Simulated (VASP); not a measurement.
# Mg3CdS2 (R-3m) in VASP: notebook, part 2 of 2

VASP 6.6.1. The steps go on from the part before.

## 5. Single point, PBE

Input file INCAR:

```
SYSTEM = Mg3CdS2
PREC     = Accurate       ! precision mode
ENCUT    = 520            ! plane-wave cutoff, eV
EDIFF    = 1E-6           ! SCF threshold, eV
ISMEAR   = 0              ! smearing method
SIGMA    = 0.1            ! smearing width, eV
LREAL    = .False.        ! projectors in reciprocal space
LASPH    = .True.         ! aspherical terms in the spheres
NELM     = 100            ! most SCF steps
ALGO     = Normal         ! electronic algorithm
ISIF     = 2              ! what is computed and relaxed
LWAVE    = .False.        ! write WAVECAR
LCHARG   = .False.        ! write CHGCAR
GGA      = PE             ! functional
NBANDS   = 24             ! bands
```

Input file KPOINTS:

```
regular mesh
0
Gamma
  12 12 12
  0 0 0
```

Input file POSCAR:

```
Mg3CdS2
1.0
    3.1597740563      1.8242964020      5.0008766758
   -3.1597740563      1.8242964020      5.0008766758
    0.0000000000     -3.6485928040      5.0008766758
Mg Cd S
3 1 2
Direct
    0.0000000000      0.5000000000      0.5000000000
    0.5000000000      0.0000000000      0.5000000000
    0.5000000000      0.5000000000      0.0000000000
    0.5000000000      0.5000000000      0.5000000000
    0.7758235529      0.7758235529      0.7758235529
    0.2241764471      0.2241764471      0.2241764471
```

Potentials or basis: VASP PAW PBE potentials, release 64 (Mg, Cd, S).

Launch:

```console
> cat potpaw_PBE.64/Mg/POTCAR potpaw_PBE.64/Cd/POTCAR potpaw_PBE.64/S/POTCAR > POTCAR
> mpirun -np 1 vasp_std > vasp.out
```

OUTCAR:

```text
SYSTEM = Mg3CdS2
   PREC = Accurate
   ENCUT = 520
   EDIFF = 1E-6
   ISMEAR = 0
   LREAL = .False.
   LASPH = .True.
   NELM = 100
   ISIF = 2
   GGA = PE

 ion  position               nearest neighbor table
   1  0.000  0.500  0.500-   5 2.45   6 2.45   4 3.10   4 3.10   2 3.16   2 3.16   3 3.16   3 3.16

   2  0.500  0.000  0.500-   5 2.45   6 2.45   4 3.10   4 3.10   1 3.16   1 3.16   3 3.16   3 3.16

   3  0.500  0.500  0.000-   5 2.45   6 2.45   4 3.10   4 3.10   2 3.16   1 3.16   2 3.16   1 3.16

   4  0.500  0.500  0.500-   1 3.10   2 3.10   2 3.10   1 3.10   3 3.10   3 3.10
   5  0.776  0.776  0.776-   1 2.45   2 2.45   3 2.45
   6  0.224  0.224  0.224-   1 2.45   2 2.45   3 2.45

  LATTYP: Found a trigonal (rhomboedric) cell.
 ALAT       =     6.1903955428
 COS(alpha) =     0.4789189805

  Lattice vectors:

 A1 = (   3.1597740563,   1.8242964020,   5.0008766758)
 A2 = (  -3.1597740563,   1.8242964020,   5.0008766758)
 A3 = (   0.0000000000,  -3.6485928040,   5.0008766758)

Analysis of symmetry for initial positions (statically):
=====================================================================
 Subroutine PRICEL returns:
 Original cell was already a primitive cell.
[... 184 lines left out ...]
 Fermi energy:         1.7132973867

 k-point     1 :       0.0000    0.0000    0.0000
  band No.  band energies     occupation
      1     -11.0418      2.00000
      2     -10.6287      2.00000
      3      -6.8532      2.00000
      4      -6.8532      2.00000
      5      -6.8122      2.00000
      6      -6.7825      2.00000
[... 637 lines left out ...]
     23       7.1116      0.00000
     24       7.5508      0.00000

 [... further k-points ...]

------------------------ aborting loop because EDIFF is reached ----------------------------------------

  FORCE on cell =-STRESS in cart. coord.  units (eV):
  Direction    XX          YY          ZZ          XY          YZ          ZX
  --------------------------------------------------------------------------------------
  -------------------------------------------------------------------------------------
  Total       -0.0763917     -0.0763917     -0.0614573      0.0000000      0.0000000      0.0000000
  in kB       -0.7076332     -0.7076332     -0.5692918      0.0000000      0.0000000      0.0000000
  external PRESSURE =      -0.6615194 kB  Pullay stress =       0.0000000 kB

 VOLUME and BASIS-vectors are now :
 -----------------------------------------------------------------------------
  energy-cutoff  :      520.00
  volume of cell :      172.96
      direct lattice vectors                 reciprocal lattice vectors
     3.159774056  1.824296402  5.000876676     0.158239162  0.091359423  0.066654980
    -3.159774056  1.824296402  5.000876676    -0.158239162  0.091359423  0.066654980
     0.000000000 -3.648592804  5.000876676     0.000000000 -0.182718846  0.066654980

 POSITION                                       TOTAL-FORCE (eV/Angst)
 -----------------------------------------------------------------------------------
     -1.57989     -0.91215      5.00088         0.000000      0.000000     -0.000000
      1.57989     -0.91215      5.00088         0.000000      0.000000     -0.000000
      0.00000      1.82430      5.00088        -0.000000      0.000000     -0.000000
      0.00000      0.00000      7.50132        -0.000000      0.000000     -0.000000
      0.00000      0.00000     11.63939        -0.000000     -0.000000     -0.014387
      0.00000      0.00000      3.36324        -0.000000      0.000000      0.014387
 -----------------------------------------------------------------------------------
    total drift:                                0.000000      0.000000     -0.000000

  FREE ENERGIE OF THE ION-ELECTRON SYSTEM (eV)
  ---------------------------------------------------
  free  energy   TOTEN  =       -15.5785172388 eV

  energy  without entropy=      -15.5719140538  energy(sigma->0) =      -15.57521565
```

OSZICAR:

```text
N       E                     dE             d eps       ncg     rms          rms(c)
DAV:   1     0.150521542311E+03    0.15052E+03   -0.11787E+04  9072   0.102E+03
DAV:   2    -0.425994998077E+01   -0.15478E+03   -0.14391E+03 10824   0.214E+02
DAV:   3    -0.175682256954E+02   -0.13308E+02   -0.13201E+02 11616   0.602E+01
DAV:   4    -0.177675185720E+02   -0.19929E+00   -0.19924E+00 10920   0.775E+00
DAV:   5    -0.177713652247E+02   -0.38467E-02   -0.38465E-02 11936   0.110E+00    0.874E+00
DAV:   6    -0.157273130872E+02    0.20441E+01   -0.41758E+00 10736   0.939E+00    0.611E+00
DAV:   7    -0.156108460264E+02    0.11647E+00   -0.10212E+00 10968   0.369E+00    0.311E+00
DAV:   8    -0.155856189868E+02    0.25227E-01   -0.11437E-01 11264   0.144E+00    0.467E-01
DAV:   9    -0.155777887317E+02    0.78303E-02   -0.34920E-02 11400   0.796E-01    0.352E-01
DAV:  10    -0.155782039441E+02   -0.41521E-03   -0.30518E-03 11296   0.239E-01    0.192E-01
DAV:  11    -0.155784783024E+02   -0.27436E-03   -0.10190E-03 10800   0.143E-01    0.979E-02
DAV:  12    -0.155784897032E+02   -0.11401E-04   -0.54632E-05 11472   0.355E-02    0.319E-02
DAV:  13    -0.155785113598E+02   -0.21657E-04   -0.60224E-05 10568   0.288E-02    0.142E-02
DAV:  14    -0.155785143645E+02   -0.30047E-05   -0.11008E-05 11464   0.139E-02    0.575E-03
DAV:  15    -0.155785177171E+02   -0.33525E-05   -0.83836E-06 10168   0.988E-03    0.552E-03
DAV:  16    -0.155785172388E+02    0.47823E-06   -0.11746E-06  9472   0.457E-03
   1 F= -.15578517E+02 E0= -.15575216E+02  d E =-.660319E-02
```

stdout:

```text
POSCAR found type information on POSCAR MgCdS
 POSCAR found :  3 types and       6 ions
 scaLAPACK will be used
 LDA part: xc-table for (Slater+PW92), standard interpolation
 POSCAR, INCAR and KPOINTS ok, starting setup
 FFT: planning ... GRIDC
 FFT: planning ... GRID_SOFT
 FFT: planning ... GRID
 WAVECAR not read
 entering main loop
```

Wall time 8.2 min (1 thread of AMD EPYC 9R45 (Zen 5), shared host); peak memory 0.87 GiB.

Results:

- Free energy: -15.5785 eV
- Pressure: -0.1 GPa
- Largest force: 0.014 eV/Å
- Band gap on the k mesh: zero (filled and empty bands overlap)

Forces on the atoms (eV/Å):
```
Mg   0.000  0.000  0.000
Mg   0.000  0.000  0.000
Mg   0.000  0.000  0.000
Cd   0.000  0.000  0.000
S    0.000  0.000 -0.014
S    0.000  0.000  0.014
```

Caveat: semilocal functionals underestimate gaps, so a narrow gap can read as zero.

## 6. The runs side by side

```tsv
task	cell	k mesh	cutoff (eV)	gap on the mesh (eV)	pressure (GPa)	largest force (eV/Å)
single point	a = 6.190 Å, angles 61.4°, 6 atoms, atomic positions A	6 × 6 × 6	520	-	-0.1	0.01
single point	a = 5.769 Å, angles 59.3°, 6 atoms, atomic positions B	6 × 6 × 6	520	none	-3.1	0.27
relaxation of cell and atoms	relaxed from a = 6.190 Å, angles 61.4°, 6 atoms, atomic positions A	6 × 6 × 6	600	-	0.0	0.01
single point	a = 6.190 Å, angles 61.4°, 6 atoms, atomic positions A	12 × 12 × 12	520	none	-0.1	0.01
```

Alike in all rows: level PBE; potentials or basis VASP PAW PBE potentials, release 64 (Mg, Cd, S); no spin polarisation; smearing gaussian 0.1 eV.

Caveats: semilocal functionals underestimate gaps, so a narrow gap can read as zero (at least some runs); the cell stands under tension (at least some runs).

Absolute energies hang on the potentials; compare differences alone.
